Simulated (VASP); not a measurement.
# CoSi (P2_1) in VASP: single point with PBEsol

Aim: the single point of CoSi with PBEsol.

All numbers are computed with VASP 6.6.1; they aren't measurements. Logs are shortened: lines on timing, memory, paths and dates and some standing lists are left out, and cuts for length are marked.

### 1 The cell of the first run

Symmetry: P2_1, No. 4, monoclinic system. The conventional cell has a = 4.386 Å, b = 4.386 Å, c = 4.386 Å, α = 90.00°, β = 90.00°, γ = 90.00°. Within 2.8 Å of Co (site symmetry 1) lie 7 Si at 2.13 to 2.59 Å and 6 Co at 2.70 Å. Within 2.9 Å of Co (site symmetry 1) lie 7 Si at 2.22 to 2.50 Å and 6 Co at 2.70 Å. Within 2.9 Å of Si (site symmetry 1) lie 7 Co at 2.19 to 2.50 Å and 6 Si at 2.71 Å. Within 2.8 Å of Si (site symmetry 1) lie 7 Co at 2.13 to 2.59 Å and 6 Si at 2.71 Å.

### 2 Single point, PBEsol (all Co atoms moved -0.200 Å, as atom 1 along Cartesian [0 0 1])

INCAR reads:

```
SYSTEM = CoSi
PREC = Accurate ; ENCUT = 520
EDIFF = 1E-7 ; ISMEAR = 0
SIGMA = 0.15 ; LREAL = .FALSE.
LASPH = .TRUE. ; NELM = 80
ALGO = Normal ; ISIF = 2
LWAVE = .FALSE. ; LCHARG = .TRUE.
GGA = PS ; LELF = .TRUE.
LVHAR = .TRUE. ; NBANDS = 36
```

KPOINTS reads:

```
regular mesh
0
G
  10 10 10
  0 0 0
```

POSCAR reads:

```
CoSi
1.0
    4.3858255225      0.0000000000      0.0000000000
    0.0000000000      4.3858255225      0.0000000000
    0.0000000000      0.0000000000      4.3858255225
Co Si
4 4
Direct
    0.1456446743      0.1456446743      0.1000432250
    0.3543553257      0.8543553257      0.6000432250
    0.6456446743      0.3543553257      0.8087538764
    0.8543553257      0.6456446743      0.3087538764
    0.8433288496      0.8433288496      0.8433288496
    0.6566711504      0.1566711504      0.3433288496
    0.3433288496      0.6566711504      0.1566711504
    0.1566711504      0.3433288496      0.6566711504
```

Potentials or basis: VASP PAW PBE potentials, release 64 (Co, Si).

The run is started by

```console
$ cat potpaw_PBE.64/Co/POTCAR potpaw_PBE.64/Si/POTCAR > POTCAR
$ mpirun -np 1 vasp_std > vasp.out
```

OUTCAR:

```text
SYSTEM = CoSi
   PREC = Accurate
   ENCUT = 520
   EDIFF = 1E-7
   ISMEAR = 0
   LREAL = .FALSE.
   LASPH = .TRUE.
   NELM = 80
   ISIF = 2
   GGA = PS

 ion  position               nearest neighbor table
   1  0.146  0.146  0.100-   8 2.13   5 2.19   7 2.33   6 2.40   7 2.42   6 2.48   8 2.59   3 2.70
                             4 2.70   2 2.70   2 2.70   4 2.70   3 2.70
   2  0.354  0.854  0.600-   7 2.13   6 2.19   8 2.33   5 2.40   8 2.42   5 2.48   7 2.59   1 2.70
                             1 2.70   3 2.70   3 2.70   4 2.70   4 2.70
   3  0.646  0.354  0.809-   6 2.22   8 2.25   5 2.32   8 2.34   5 2.41   7 2.42   6 2.50   4 2.70
                             1 2.70   4 2.70   2 2.70   2 2.70   1 2.70
   4  0.854  0.646  0.309-   5 2.22   7 2.25   6 2.32   7 2.34   6 2.41   8 2.42   5 2.50   3 2.70
                             1 2.70   3 2.70   1 2.70   2 2.70   2 2.70
   5  0.843  0.843  0.843-   1 2.19   4 2.22   3 2.32   2 2.40   3 2.41   2 2.48   4 2.50   7 2.71
                             8 2.71   6 2.71   6 2.71   8 2.71   7 2.71
   6  0.657  0.157  0.343-   2 2.19   3 2.22   4 2.32   1 2.40   4 2.41   1 2.48   3 2.50   5 2.71
                             5 2.71   7 2.71   7 2.71   8 2.71   8 2.71
   7  0.343  0.657  0.157-   2 2.13   4 2.25   1 2.33   4 2.34   1 2.42   3 2.42   2 2.59   8 2.71
                             5 2.71   8 2.71   6 2.71   6 2.71   5 2.71
   8  0.157  0.343  0.657-   1 2.13   3 2.25   2 2.33   3 2.34   2 2.42   4 2.42   1 2.59   7 2.71
                             5 2.71   7 2.71   5 2.71   6 2.71   6 2.71

  LATTYP: Found a simple cubic cell.
 ALAT       =     4.3858255225

  Lattice vectors:

 A1 = (   4.3858255225,   0.0000000000,   0.0000000000)
 A2 = (   0.0000000000,   4.3858255225,   0.0000000000)
 A3 = (   0.0000000000,   0.0000000000,   4.3858255225)

Analysis of symmetry for initial positions (statically):
=====================================================================
 Subroutine PRICEL returns:
 Original cell was already a primitive cell.

 Routine SETGRP: Setting up the symmetry group for a
 simple cubic supercell.

 Subroutine GETGRP returns: Found  2 space group operations
 (whereof  1 operations were pure point group operations)
 out of a pool of 48 trial point group operations.

The static configuration has the point symmetry C_1 .
 The point group associated with its full space group is C_2 .

Analysis of symmetry for dynamics (positions and initial velocities):
=====================================================================
 Subroutine PRICEL returns:
 Original cell was already a primitive cell.

 Routine SETGRP: Setting up the symmetry group for a
 simple cubic supercell.

 Subroutine GETGRP returns: Found  2 space group operations
 (whereof  1 operations were pure point group operations)
 out of a pool of 48 trial point group operations.

The dynamic configuration has the point symmetry C_1 .
 The point group associated with its full space group is C_2 .

 Subroutine INISYM returns: Found  2 space group operations
 (whereof  1 operations are pure point group operations),
 and found     1 'primitive' translations

----------------------------------------------------------------------------------------

                                     Primitive cell

  volume of cell :      84.3634

  direct lattice vectors                    reciprocal lattice vectors
     4.385825523  0.000000000  0.000000000     0.228007246  0.000000000  0.000000000
     0.000000000  4.385825523  0.000000000     0.000000000  0.228007246  0.000000000
     0.000000000  0.000000000  4.385825523     0.000000000  0.000000000  0.228007246

  length of vectors
     4.385825523  4.385825523  4.385825523     0.228007246  0.228007246  0.228007246

  position of ions in fractional coordinates (direct lattice)
     0.145644674  0.145644674  0.100043225
     0.354355326  0.854355326  0.600043225
     0.645644674  0.354355326  0.808753876
     0.854355326  0.645644674  0.308753876
     0.843328850  0.843328850  0.843328850
     0.656671150  0.156671150  0.343328850
     0.343328850  0.656671150  0.156671150
     0.156671150  0.343328850  0.656671150

  ion indices of the primitive-cell ions
   primitive index   ion index
                 1           1
                 2           2
                 3           3
                 4           4
                 5           5
                 6           6
                 7           7
                 8           8

----------------------------------------------------------------------------------------

 KPOINTS: regular mesh

Automatic generation of k-mesh.
 Grid dimensions read from file:
 generate k-points for:   10   10   10

 Generating k-lattice:

  Cartesian coordinates                     Fractional coordinates (reciprocal lattice)
     0.022800725  0.000000000  0.000000000     0.100000000  0.000000000  0.000000000
     0.000000000  0.022800725  0.000000000     0.000000000  0.100000000  0.000000000
     0.000000000  0.000000000  0.022800725     0.000000000  0.000000000  0.100000000

  Length of vectors
     0.022800725  0.022800725  0.022800725

  Shift w.r.t. Gamma in fractional coordinates (k-lattice)
     0.000000000  0.000000000  0.000000000

 Subroutine IBZKPT returns following result:
 ===========================================

 Found    312 irreducible k-points:

 Following reciprocal coordinates:
            Coordinates               Weight
  0.000000  0.000000  0.000000      1.000000
  0.100000  0.000000  0.000000      2.000000
  0.000000  0.100000  0.000000      2.000000
  0.000000  0.000000  0.100000      2.000000
  0.200000  0.000000  0.000000      2.000000
  0.000000  0.200000  0.000000      2.000000
[... 16 lines left out ...]
  0.100000  0.000000  0.200000      4.000000
 -0.100000  0.200000  0.000000      2.000000
 [... further k-points ...]
   k-points           NKPTS =    312   k-points in BZ     NKDIM =    312   number of bands    NBANDS=     36
   number of dos      NEDOS =    301   number of ions     NIONS =      8
   total plane-waves  NPLWV =  46656
   dimension x,y,z NGX =    36 NGY =   36 NGZ =   36
   dimension x,y,z NGXF=    72 NGYF=   72 NGZF=   72
   ions per type =               4   4
   NGX,Y,Z   is equivalent  to a cutoff of  13.65, 13.65, 13.65 a.u.
   NGXF,Y,Z  is equivalent  to a cutoff of  27.29, 27.29, 27.29 a.u.
 SYSTEM =  CoSi
   PREC   = accura    normal or accurate (medium, high low for compatibility)
   ISTART =      0    job   : 0-new  1-cont  2-samecut
   ICHARG =      2    charge: 1-file 2-atom 10-const
   ISPIN  =      1    spin polarized calculation?
   LNONCOLLINEAR =      F non collinear calculations
   LSORBIT =      F    spin-orbit coupling
   LASPH  =      T    aspherical Exc in radial PAW
   ENCUT  =  520.0 eV  38.22 Ry    6.18 a.u.   8.15  8.15  8.15*2*pi/ulx,y,z
   NELM   =     80;   NELMIN=  2; NELMDL= -5     # of ELM steps
   EDIFF  = 0.1E-06   stopping-criterion for ELM
   LREAL  =      F    real-space projection
   EDIFFG = 0.1E-05   stopping-criterion for IOM
   NSW    =      0    number of steps for IOM
   IBRION =     -1    ionic relax: 0-MD 1-quasi-New 2-CG
   NFREE  =      0    steps in history (QN), initial steepest desc. (CG)
   ISIF   =      2    stress and relaxation
   ISYM   =      2    0-nonsym 1-usesym 2-fastsym
   POTIM  = 0.5000    time-step for ionic-motion
   TEBEG  =    0.0;   TEEND  =   0.0 temperature during run
   PSTRESS=    0.0 pullay stress
   NELECT =      52.0000    total number of electrons
   NUPDOWN=      -1.0000    fix difference up-down
   EMIN   =  10.00;   EMAX   =-10.00  energy-range for DOS
   EFERMI =   0.00;   METHOD = LEGACY
   ISMEAR =     0;   SIGMA  =   0.15  broadening in eV -4-tet -1-fermi 0-gaus
   EFERMI_NEDOS =   21; number of points for ismear=-14 and -15
   IALGO  =     38    algorithm
   IMIX   =      4    mixing-type and parameters
     AMIX     =   0.40;   BMIX     =  1.00
     AMIX_MAG =   1.60;   BMIX_MAG =  1.00
  volume/ion in A,a.u.               =      10.55        71.16
  Fermi-wavevector in a.u.,A,eV,Ry     =   1.393236  2.632834 26.410347  1.941106
  Thomas-Fermi vector in A             =   2.516901
   LORBIT       =      0    0 simple, 1 ext, 2 COOP (PROOUT), +10 PAW based schemes
   GGA     = PS    functional components
   LHFCALC =     F    Hartree Fock is set to
   AEXX    =    0.0000 exact exchange contribution
   IVDW    =     0    specifies the selected vdW correction
   LEPSILON=     F    determine dielectric tensor
   LRPA    =     F    only Hartree local field effects (RPA)
 non-spin polarized calculation
 Gauss-broadening in eV      SIGMA  =   0.15
  energy-cutoff  :      520.00
  volume of cell :       84.36
 maximum number of plane-waves:      2301
 NGX is ok and might be reduce to    36

 number of electron      51.9999987 magnetization

 Free energy of the ion-electron system (eV)
  ---------------------------------------------------
  ext. energy  EPLUGINS =         0.00000000
  ---------------------------------------------------
  free energy    TOTEN  =       -59.10912359 eV

  energy without entropy =      -59.09292750  energy(sigma->0) =      -59.10102555

 E-fermi :  12.4980     XC(G=0): -13.1175

 val. band max:       12.4970120004   @ k =   0.4000   0.5000   0.4000
 cond. band min:      12.5085078900   @ k =   0.4000   0.4000   0.5000
 fundamental gap:      0.0114958896
 Fermi energy:        12.4980468680

 k-point     1 :       0.0000    0.0000    0.0000
  band No.  band energies     occupation
      1      -1.4557      2.00000
      2       4.0933      2.00000
      3       4.1385      2.00000
      4       4.1915      2.00000
      5       6.7648      2.00000
      6       6.8198      2.00000
[... 28 lines left out ...]
     35      16.2780      0.00000
     36      17.4111      0.00000
[... 866 lines left out ...]
      6       7.0184      2.00000
[... 28 lines left out ...]
     35      17.2732      0.00000
     36      17.8323      0.00000

 [... further k-points ...]

------------------------ aborting loop because EDIFF is reached ----------------------------------------

  FORCE on cell =-STRESS in cart. coord.  units (eV):
  Direction    XX          YY          ZZ          XY          YZ          ZX
  --------------------------------------------------------------------------------------
  -------------------------------------------------------------------------------------
  Total        1.1414931      1.2791396      4.7117787      1.4574516      0.0000000      0.0000000
  in kB       21.6785299     24.2926271     89.4831813     27.6790170      0.0000000      0.0000000
  external PRESSURE =      45.1514461 kB  Pullay stress =       0.0000000 kB

 VOLUME and BASIS-vectors are now :
 -----------------------------------------------------------------------------
  energy-cutoff  :      520.00
  volume of cell :       84.36
      direct lattice vectors                 reciprocal lattice vectors
     4.385825523  0.000000000  0.000000000     0.228007246  0.000000000  0.000000000
     0.000000000  4.385825523  0.000000000     0.000000000  0.228007246  0.000000000
     0.000000000  0.000000000  4.385825523     0.000000000  0.000000000  0.228007246

 POSITION                                       TOTAL-FORCE (eV/Angst)
 -----------------------------------------------------------------------------------
      0.63877      0.63877      0.43877         0.166860     -0.038255      2.043999
      1.55414      3.74705      2.63168        -0.166860      0.038255      2.043999
      2.83168      1.55414      3.54705         0.081272      0.323553      1.693503
      3.74705      2.83168      1.35414        -0.081272     -0.323553      1.693503
      3.69869      3.69869      3.69869        -0.618112     -0.274983     -1.806594
      2.88005      0.68713      1.50578         0.618112      0.274983     -1.806594
      1.50578      2.88005      0.68713         0.358461     -0.644607     -1.930908
      0.68713      1.50578      2.88005        -0.358461      0.644607     -1.930908
 -----------------------------------------------------------------------------------
    total drift:                                0.000000      0.000000     -0.000368

  FREE ENERGIE OF THE ION-ELECTRON SYSTEM (eV)
  ---------------------------------------------------
  free  energy   TOTEN  =       -59.1091235895 eV

  energy  without entropy=      -59.0929275026  energy(sigma->0) =      -59.10102555
```

Run time: 8.3 min. Hardware: 1 thread of Intel Xeon 6975P-C (Granite Rapids), shared host; peak memory 0.75 GiB.

Results:

```yaml
Free_energy: -59.1091 eV
Pressure: 4.5 GPa
Largest_force: 2.067 eV/Å
Band_gap_on_the_k_mesh: zero (bands 26 and 27 overlap by 0.26 eV)
```

Forces in eV/Å, atoms in the order of the input:
```
Co   0.167 -0.038  2.044
Co  -0.167  0.038  2.044
Co   0.081  0.324  1.694
Co  -0.081 -0.324  1.694
Si  -0.618 -0.275 -1.807
Si   0.618  0.275 -1.807
Si   0.358 -0.645 -1.931
Si  -0.358  0.645 -1.931
```

Stress tensor (GPa, compression positive):
```
2.17 2.77 0.00
2.77 2.43 0.00
0.00 0.00 8.95
```

Levels at points of the mesh, in eV from the Fermi level:
```tsv
k point	band 22	band 23	band 24	band 25	band 26	band 27	band 28	band 29	band 30	band 31
(0.00, 0.00, 0.00)	-0.96	-0.91	-0.85	-0.12	-0.03	-0.02	2.58	2.61	2.65	2.98
(0.50, 0.00, 0.00)	-1.09	-0.71	-0.70	-0.61	-0.49	0.97	1.05	1.47	1.58	4.21
(0.00, 0.50, 0.00)	-1.09	-0.77	-0.72	-0.57	-0.56	0.97	1.07	1.56	1.57	4.13
(0.00, 0.00, 0.50)	-1.16	-0.73	-0.73	-0.55	-0.55	1.01	1.01	1.55	1.55	4.14
(0.50, 0.50, 0.00)	-1.57	-1.12	-1.05	-0.17	0.04	0.55	0.64	1.84	2.28	2.52
(0.00, 0.50, 0.50)	-1.58	-1.12	-1.12	-0.09	-0.09	0.59	0.59	2.08	2.08	2.56
(0.50, 0.00, 0.50)	-1.58	-1.08	-1.08	-0.07	-0.07	0.59	0.59	2.07	2.07	2.60
(0.50, 0.50, 0.50)	-1.31	-1.24	-1.24	-0.31	-0.31	-0.23	-0.23	5.26	5.26	5.63
```

Caveat: the cell differs from its parent crystal (all Co atoms moved -0.200 Å, as atom 1 along Cartesian [0 0 1]); the stress differs along the axes, from 2 to 9 GPa; the PAW data sets were made with another functional, which shifts forces and pressure a little. Spin polarisation is off, so any magnetic state and its effect on volume and gap are missing.
